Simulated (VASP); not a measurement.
A run of VASP 6.6.1 is set up as follows.

File INCAR:

```
  ALGO = Normal
  EDIFF = 1E-6
  ENCUT = 600
  GGA = PE
  GGA_COMPAT = False
  ISIF = 2
  ISMEAR = -1
  KPAR = 4
  LASPH = True
  LCHARG = False
  LORBIT = 11
  LORBMOM = True
  LREAL = False
  LSORBIT = True
  LWAVE = False
  MAGMOM = 0 0 0 0 0 0
  NBANDS = 62
  NELM = 200
  PREC = Accurate
  SIGMA = 0.03
```

KPOINTS

```
k-points
0
Gamma
  12 12 7
```

File POSCAR:

```
Lu
1.0
    3.5180521701      0.0000000000      0.0000000000
   -1.7590260851      3.0467225512      0.0000000000
    0.0000000000      0.0000000000      5.4460843400
Lu
2
Direct
    0.3333333333      0.6666666667      0.2500000000
    0.6666666667      0.3333333333      0.7500000000
```

Potentials or basis: VASP PAW PBE potentials, release 64 (Lu).

The run is started by

```console
$ cat potpaw_PBE.64/Lu/POTCAR > POTCAR
$ mpirun -np 4 vasp_ncl > vasp.out
```

(1) What does it give for the pressure?

(2) Estimate the net moment.

Results:

(1) 0.0 GPa.

(2) 0.00 μB per cell.

A run of the PBE single point with spin-orbit coupling behind this (2 atoms in its input) took 3.5 min (wall time) on 4 MPI ranks of Intel Xeon Platinum 8259CL (Skylake/Cascade Lake). The host was shared, so the time is rough.
